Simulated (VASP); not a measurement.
Ag: relaxation of cell and atoms with PBE

Crystal: Ag.

```
Ag
1.0
     0.00000    2.07447    2.07447
     2.07447    0.00000    2.07447
     2.07447    2.07447    0.00000
Ag
1
Direct
  0.00000 0.00000 0.00000
```

| Item | Value |
| --- | --- |
| Program | VASP 6.6.1 |
| Task | relaxation of cell and atoms |
| Functional | PBE |
| Potentials or basis | VASP PAW PBE potentials, release 64 (Ag) |
| Cutoff | 500 eV |
| k mesh | 16 × 16 × 16 |
| Occupations | fermi-dirac, width 0.15 eV |
| Spin | no spin polarisation |
| Dipole correction | no |
| Further INCAR settings | ALGO = Normal; EDIFF = 1e-07; IBRION = 2; EDIFFG = -0.001; NSW = 80; ISIF = 3 |

| Property | Result |
| --- | --- |
| Relaxed volume | 17.84 Å³/atom |
| Relaxed cell | a = 2.933 Å, b = 2.933 Å, c = 2.933 Å, α = 60.00°, β = 60.00°, γ = 60.00° |
| Space group after relaxing (to 0.1 Å) | Fm-3m (No. 225) |
| Energy gained by relaxing | 0.0 meV/atom |
| Ionic steps | 3 |
| Pressure after relaxing | 0.0 GPa |
| Band gap on the k mesh | zero (an odd number of electrons rules out a gap without spin polarisation) |

Final structure:
```yaml
crystal:
  lattice:
    - [0.00000, 2.07378, 2.07378]
    - [2.07378, 0.00000, 2.07378]
    - [2.07378, 2.07378, 0.00000]
  atoms:
    - { symbol: Ag, position: [0.00000, 0.00000, 0.00000] }
```

Levels at points of the mesh, in eV from the Fermi level:
```csv
k point,band 4,band 5,band 6,band 7,band 8,band 9
"(0.00, 0.00, 0.00)",-4.64,-3.69,-3.69,15.92,19.24,19.24
"(0.50, 0.00, 0.00)",-2.95,-2.95,-0.27,3.36,15.15,17.41
"(0.50, 0.50, 0.00)",-2.76,-2.76,1.65,6.40,10.44,10.44
```

Wall time 23 s on 1 thread of Intel(R) Xeon(R) Processor (Emerald Rapids) (shared host), peak memory 0.16 GiB.
